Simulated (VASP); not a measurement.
# Hf3Ga4S6N4 (an interface model) in VASP: single point with PBE

Aim: the single point of Hf3Ga4S6N4 (an interface model) with PBE.

Everything below comes from runs of VASP 6.6.1. Logs are shortened: lines on timing, memory, paths and dates and some standing lists are left out, and cuts for length are marked.

### 1 The cell of the first run

The cell holds layers of an interface, 17 atoms: a = 6.375 Å, b = 6.375 Å, c = 21.480 Å, α = 90.00°, β = 90.00°, γ = 120.00°.

### 2 Single point, PBE

INCAR reads:

```
SYSTEM = Hf3Ga4S6N4
PREC = Accurate ; ENCUT = 520
EDIFF = 1E-6 ; ISMEAR = 0
SIGMA = 0.04 ; LREAL = .FALSE.
LASPH = .TRUE. ; NELM = 120
ALGO = Normal ; ISIF = 2
LWAVE = .FALSE. ; LCHARG = .FALSE.
LDIPOL = .TRUE. ; IDIPOL = 3
DIPOL = 0.5 0.5 0.527 ; GGA = PE
NBANDS = 83 ; GGA_COMPAT = .FALSE.
NELMDL = -8 ; KPAR = 4
```

KPOINTS reads:

```
regular mesh
0
G
  6 6 1
  0 0 0
```

POSCAR reads:

```
Hf3Ga4S6N4
1.0
    0.0000000000      6.3746247025      0.0000000000
   -5.5205869320     -3.1873123513      0.0000000000
    0.0000000000      0.0000000000     21.4800000000
S Hf Ga N
6 3 4 4
Direct
    0.6666670000      0.6666670000      0.3389952104
    0.3335272012      1.0000872807      0.3389957168
    1.0002416012      0.3335679861      0.3389959985
    0.3334082636      0.3332988867      0.4724831051
    1.0000751885      0.6668417422      0.4725024683
    0.6669518017      1.0001781938      0.4725109979
    0.3334930408      0.6668169528      0.4058095825
    0.0001033500      0.0000779823      0.4056244973
    0.6668412593      0.3334296325      0.4056894904
    0.1666666667      0.3333333333      0.6624863292
    0.1663485477      0.8330976926      0.6624843662
    0.6664827722      0.3332786455      0.6626209566
    0.6664303752      0.8334117621      0.6624848372
    0.3331482723      0.1664603555      0.6627337794
    0.3331480908      0.6666150719      0.6626304339
    0.8333036292      0.1667664028      0.6627353617
    0.8329941991      0.6666127485      0.6627308351
```

Potentials or basis: VASP PAW PBE potentials, release 64 (S, Hf_pv, Ga_d, N).

Started as:

```bash
cat potpaw_PBE.64/S/POTCAR potpaw_PBE.64/Hf_pv/POTCAR potpaw_PBE.64/Ga_d/POTCAR potpaw_PBE.64/N/POTCAR > POTCAR
mpirun -np 4 vasp_std > vasp.out
```

OUTCAR:

```text
SYSTEM = Hf3Ga4S6N4
   PREC = Accurate
   ENCUT = 520
   EDIFF = 1E-6
   ISMEAR = 0
   LREAL = .FALSE.
   LASPH = .TRUE.
   NELM = 120
   ISIF = 2
   GGA = PE
   NELMDL = -8

 ion  position               nearest neighbor table
   1  0.667  0.667  0.339-   8 2.56   9 2.56   7 2.56
   2  0.334  0.000  0.339-   8 2.56   9 2.56   7 2.56
   3  0.000  0.334  0.339-   8 2.56   9 2.56   7 2.56
   4  0.333  0.333  0.472-   7 2.56   9 2.56   8 2.56
   5  0.000  0.667  0.473-   7 2.56   9 2.56   8 2.56
   6  0.667  0.000  0.473-   7 2.56   9 2.56   8 2.56
   7  0.333  0.667  0.406-   6 2.56   5 2.56   4 2.56   3 2.56   1 2.56   2 2.56   8 3.68   9 3.68
                             8 3.68   9 3.68   9 3.68   8 3.68
   8  0.000  0.000  0.406-   2 2.56   3 2.56   1 2.56   4 2.56   6 2.56   5 2.56   7 3.68   9 3.68
                             9 3.68   7 3.68   9 3.68   7 3.68
   9  0.667  0.333  0.406-   1 2.56   2 2.56   3 2.56   5 2.56   4 2.56   6 2.56   7 3.68   8 3.68
                             8 3.68   7 3.68   7 3.68   8 3.68
  10  0.167  0.333  0.662-  15 1.84  14 1.84  16 1.84
  11  0.166  0.833  0.662-  15 1.84  17 1.84  14 1.84
  12  0.666  0.333  0.663-  16 1.84  17 1.84  14 1.84
  13  0.666  0.833  0.662-  15 1.84  16 1.84  17 1.84
  14  0.333  0.166  0.663-  12 1.84  10 1.84  11 1.84
  15  0.333  0.667  0.663-  10 1.84  11 1.84  13 1.84
  16  0.833  0.167  0.663-  12 1.84  13 1.84  10 1.84
  17  0.833  0.667  0.663-  12 1.84  11 1.84  13 1.84

  LATTYP: Found a hexagonal cell.
 ALAT       =     6.3746247025
 C/A-ratio  =     3.3696101343

  Lattice vectors:

 A1 = (   0.0000000000,   6.3746247025,   0.0000000000)
 A2 = (  -5.5205869320,  -3.1873123513,   0.0000000000)
 A3 = (   0.0000000000,   0.0000000000,  21.4800000000)

Analysis of symmetry for initial positions (statically):
=====================================================================
 Subroutine PRICEL returns:
 Original cell was already a primitive cell.

 Routine SETGRP: Setting up the symmetry group for a
 hexagonal supercell.

 Subroutine GETGRP returns: Found  1 space group operations
 (whereof  1 operations were pure point group operations)
 out of a pool of 24 trial point group operations.

The static configuration has the point symmetry C_1 .

Analysis of symmetry for dynamics (positions and initial velocities):
=====================================================================
 Subroutine PRICEL returns:
 Original cell was already a primitive cell.

 Routine SETGRP: Setting up the symmetry group for a
 hexagonal supercell.

 Subroutine GETGRP returns: Found  1 space group operations
 (whereof  1 operations were pure point group operations)
 out of a pool of 24 trial point group operations.

The dynamic configuration has the point symmetry C_1 .

 Subroutine INISYM returns: Found  1 space group operations
 (whereof  1 operations are pure point group operations),
 and found     1 'primitive' translations

----------------------------------------------------------------------------------------

                                     Primitive cell

  volume of cell :     755.9171

  direct lattice vectors                    reciprocal lattice vectors
     0.000000000  6.374624703  0.000000000    -0.090570080  0.156871980  0.000000000
    -5.520586932 -3.187312351  0.000000000    -0.181140160  0.000000000  0.000000000
     0.000000000  0.000000000 21.480000000     0.000000000  0.000000000  0.046554935

  length of vectors
     6.374624703  6.374624703 21.480000000     0.181140160  0.181140160  0.046554935

  position of ions in fractional coordinates (direct lattice)
     0.666667000  0.666667000  0.338995210
     0.333527201  0.000087281  0.338995717
     0.000241601  0.333567986  0.338995999
     0.333408264  0.333298887  0.472483105
     0.000075188  0.666841742  0.472502468
     0.666951802  0.000178194  0.472510998
[... 9 lines left out ...]
     0.833303629  0.166766403  0.662735362
     0.832994199  0.666612749  0.662730835

  ion indices of the primitive-cell ions
   primitive index   ion index
                 1           1
                 2           2
                 3           3
                 4           4
                 5           5
                 6           6
[... 9 lines left out ...]
                16          16
                17          17

----------------------------------------------------------------------------------------

 KPOINTS: regular mesh

Automatic generation of k-mesh.
 Grid dimensions read from file:
 generate k-points for:    6    6    1

 Generating k-lattice:

  Cartesian coordinates                     Fractional coordinates (reciprocal lattice)
    -0.015095013  0.026145330  0.000000000     0.166666667 -0.000000000  0.000000000
    -0.030190027  0.000000000  0.000000000     0.000000000  0.166666667  0.000000000
     0.000000000  0.000000000  0.046554935     0.000000000  0.000000000  1.000000000

  Length of vectors
     0.030190027  0.030190027  0.046554935

  Shift w.r.t. Gamma in fractional coordinates (k-lattice)
     0.000000000  0.000000000  0.000000000

 Subroutine IBZKPT returns following result:
 ===========================================

 Found     20 irreducible k-points:

 Following reciprocal coordinates:
            Coordinates               Weight
  0.000000  0.000000  0.000000      1.000000
  0.166667  0.000000  0.000000      2.000000
  0.000000  0.166667  0.000000      2.000000
 -0.166667  0.166667  0.000000      2.000000
  0.333333 -0.000000  0.000000      2.000000
  0.000000  0.333333  0.000000      2.000000
[... 12 lines left out ...]
  0.500000 -0.166667  0.000000      2.000000
  0.333333  0.333333  0.000000      2.000000
   k-points           NKPTS =     20   k-points in BZ     NKDIM =     20   number of bands    NBANDS=     83
   number of dos      NEDOS =    301   number of ions     NIONS =     17
   total plane-waves  NPLWV = 368640
   dimension x,y,z NGX =    48 NGY =   48 NGZ =  160
   dimension x,y,z NGXF=    96 NGYF=   96 NGZF=  320
   ions per type =               6   3   4   4
   NGX,Y,Z   is equivalent  to a cutoff of  12.52, 12.52, 12.38 a.u.
   NGXF,Y,Z  is equivalent  to a cutoff of  25.04, 25.04, 24.77 a.u.
 SYSTEM =  Hf3Ga4S6N4
   PREC   = accura    normal or accurate (medium, high low for compatibility)
   ISTART =      0    job   : 0-new  1-cont  2-samecut
   ICHARG =      2    charge: 1-file 2-atom 10-const
   ISPIN  =      1    spin polarized calculation?
   LNONCOLLINEAR =      F non collinear calculations
   LSORBIT =      F    spin-orbit coupling
   LASPH  =      T    aspherical Exc in radial PAW
   ENCUT  =  520.0 eV  38.22 Ry    6.18 a.u.  11.85 11.85 39.94*2*pi/ulx,y,z
   NELM   =    120;   NELMIN=  2; NELMDL= -8     # of ELM steps
   EDIFF  = 0.1E-05   stopping-criterion for ELM
   LREAL  =      F    real-space projection
   EDIFFG = 0.1E-04   stopping-criterion for IOM
   NSW    =      0    number of steps for IOM
   IBRION =     -1    ionic relax: 0-MD 1-quasi-New 2-CG
   NFREE  =      0    steps in history (QN), initial steepest desc. (CG)
   ISIF   =      2    stress and relaxation
   ISYM   =      2    0-nonsym 1-usesym 2-fastsym
   POTIM  = 0.5000    time-step for ionic-motion
   TEBEG  =    0.0;   TEEND  =   0.0 temperature during run
   PSTRESS=    0.0 pullay stress
   NELECT =     138.0000    total number of electrons
   NUPDOWN=      -1.0000    fix difference up-down
   EMIN   =  10.00;   EMAX   =-10.00  energy-range for DOS
   EFERMI =   0.00;   METHOD = LEGACY
   ISMEAR =     0;   SIGMA  =   0.04  broadening in eV -4-tet -1-fermi 0-gaus
   EFERMI_NEDOS =   21; number of points for ismear=-14 and -15
   IALGO  =     38    algorithm
   IMIX   =      4    mixing-type and parameters
     AMIX     =   0.40;   BMIX     =  1.00
     AMIX_MAG =   1.60;   BMIX_MAG =  1.00
  volume/ion in A,a.u.               =      44.47       300.07
  Fermi-wavevector in a.u.,A,eV,Ry     =   0.928702  1.754993 11.734859  0.862488
  Thomas-Fermi vector in A             =   2.054907
   LORBIT       =      0    0 simple, 1 ext, 2 COOP (PROOUT), +10 PAW based schemes
   GGA     = PE    functional components
   LHFCALC =     F    Hartree Fock is set to
   AEXX    =    0.0000 exact exchange contribution
   IVDW    =     0    specifies the selected vdW correction
   LEPSILON=     F    determine dielectric tensor
   LRPA    =     F    only Hartree local field effects (RPA)
 non-spin polarized calculation
 Gauss-broadening in eV      SIGMA  =   0.04
  energy-cutoff  :      520.00
  volume of cell :      755.92
 maximum number of plane-waves:     20377
   NGX = 23   NGY = 23   NGZ = 79

 dipolmoment           0.000000      0.000000      0.005484 electrons x Angstroem

 number of electron     138.0000008 magnetization

 dipolmoment           0.000000      0.000000     -0.013722 electrons x Angstroem

 Free energy of the ion-electron system (eV)
  ---------------------------------------------------
  ext. energy  EPLUGINS =         0.00000000
  ---------------------------------------------------
  free energy    TOTEN  =      -114.57732910 eV

  energy without entropy =     -114.57732910  energy(sigma->0) =     -114.57732910

 E-fermi :  -1.3948     XC(G=0):  -4.7549

 val. band max:       -1.5517194982   @ k =   0.3333   0.3333   0.0000
 cond. band min:      -1.2355913809   @ k =   0.5000   0.5000   0.0000
 fundamental gap:      0.3161281173
 Fermi energy:        -1.3947875318

 k-point     1 :       0.0000    0.0000    0.0000
  band No.  band energies     occupation
      1     -33.3394      2.00000
      2     -33.3393      2.00000
      3     -33.3384      2.00000
      4     -33.3383      2.00000
      5     -33.3332      2.00000
      6     -33.2983      2.00000
[... 73 lines left out ...]
     80       2.8788      0.00000
     81       3.0085      0.00000

 k-point     2 :       0.1667    0.0000    0.0000
  band No.  band energies     occupation
      1     -33.3648      2.00000
      2     -33.3575      2.00000
      3     -33.3304      2.00000
      4     -33.3098      2.00000
      5     -33.3057      2.00000
      6     -33.2994      2.00000
[... 73 lines left out ...]
     80       2.5943      0.00000
     81       2.7497      0.00000
[... 1426 lines left out ...]
     80       2.6233      0.00000
     81       2.7490      0.00000

 k-point    20 :       0.3333    0.3333    0.0000
  band No.  band energies     occupation
      1     -33.3495      2.00000
      2     -33.3493      2.00000
      3     -33.3487      2.00000
      4     -33.3100      2.00000
      5     -33.3089      2.00000
      6     -33.3087      2.00000
[... 73 lines left out ...]
     80       2.9182      0.00000
     81       2.9196      0.00000
 [bands above 81 left out]

------------------------ aborting loop because EDIFF is reached ----------------------------------------

 vacuum level on the upper side and lower side of the slab       (xc-potential included)        -0.164        -0.108

  FORCE on cell =-STRESS in cart. coord.  units (eV):
  Direction    XX          YY          ZZ          XY          YZ          ZX
  --------------------------------------------------------------------------------------
  -------------------------------------------------------------------------------------
  Total        0.8185561      0.8187353     -0.6753206      0.0001680     -0.0000638     -0.0002121
  in kB        1.7349416      1.7353216     -1.4313518      0.0003561     -0.0001353     -0.0004496
  external PRESSURE =       0.6796371 kB  Pullay stress =       0.0000000 kB

 VOLUME and BASIS-vectors are now :
 -----------------------------------------------------------------------------
  energy-cutoff  :      520.00
  volume of cell :      755.92
      direct lattice vectors                 reciprocal lattice vectors
     0.000000000  6.374624703  0.000000000    -0.090570080  0.156871980  0.000000000
    -5.520586932 -3.187312351  0.000000000    -0.181140160  0.000000000  0.000000000
     0.000000000  0.000000000 21.480000000     0.000000000  0.000000000  0.046554935

 POSITION                                       TOTAL-FORCE (eV/Angst)
 -----------------------------------------------------------------------------------
     -3.68039      2.12488      7.28162        -0.001285      0.000252      0.066587
     -0.00048      2.12583      7.28163         0.001116      0.001653      0.066533
     -1.84149     -1.06165      7.28163         0.000181     -0.001822      0.066509
     -1.84001      1.06302     10.14894         0.000229      0.000120     -0.066700
     -3.68136     -2.12495     10.14935        -0.000128     -0.000358     -0.068756
     -0.00098      4.25100     10.14954        -0.000230      0.000246     -0.069691
[... 9 lines left out ...]
     -0.92065      4.78046     14.23556        -0.000808      0.000931     -0.000716
     -3.68009      3.18532     14.23546        -0.000382     -0.001078     -0.000662
 -----------------------------------------------------------------------------------
    total drift:                                0.000213     -0.000375      0.000382

  FREE ENERGIE OF THE ION-ELECTRON SYSTEM (eV)
  ---------------------------------------------------
  free  energy   TOTEN  =      -114.5773291027 eV

  energy  without entropy=     -114.5773291022  energy(sigma->0) =     -114.57732910

 vacuum level on the upper side and lower side of the slab         3.653         3.712
```

It took 20 min on 4 MPI ranks of Intel Xeon Platinum 8259CL at 2.50GHz (Skylake/Cascade Lake), shared host; peak memory 1.4 GiB.

What came out:

```yaml
Free_energy: -114.5773 eV
Largest_force: 0.070 eV/Å
Band_gap_on_the_k_mesh: 0.32 eV (least direct gap 0.47 eV)
```

Forces on the atoms (eV/Å):
```
S   -0.001  0.000  0.067
S    0.001  0.002  0.067
S    0.000 -0.002  0.067
S    0.000  0.000 -0.067
S    0.000  0.000 -0.069
S    0.000  0.000 -0.070
Hf   0.002  0.000  0.000
Hf  -0.001  0.001  0.004
Hf   0.000 -0.002  0.001
Ga   0.001  0.000  0.001
Ga  -0.001  0.000  0.002
Ga   0.000  0.000  0.001
Ga   0.000  0.000  0.002
N    0.001  0.000 -0.001
N    0.000  0.000 -0.002
N   -0.001  0.001 -0.001
N    0.000 -0.001 -0.001
```

Caveat: semilocal functionals underestimate gaps, and a narrow one can read as zero; spin-orbit coupling is left out, which moves the levels of the heavy elements.
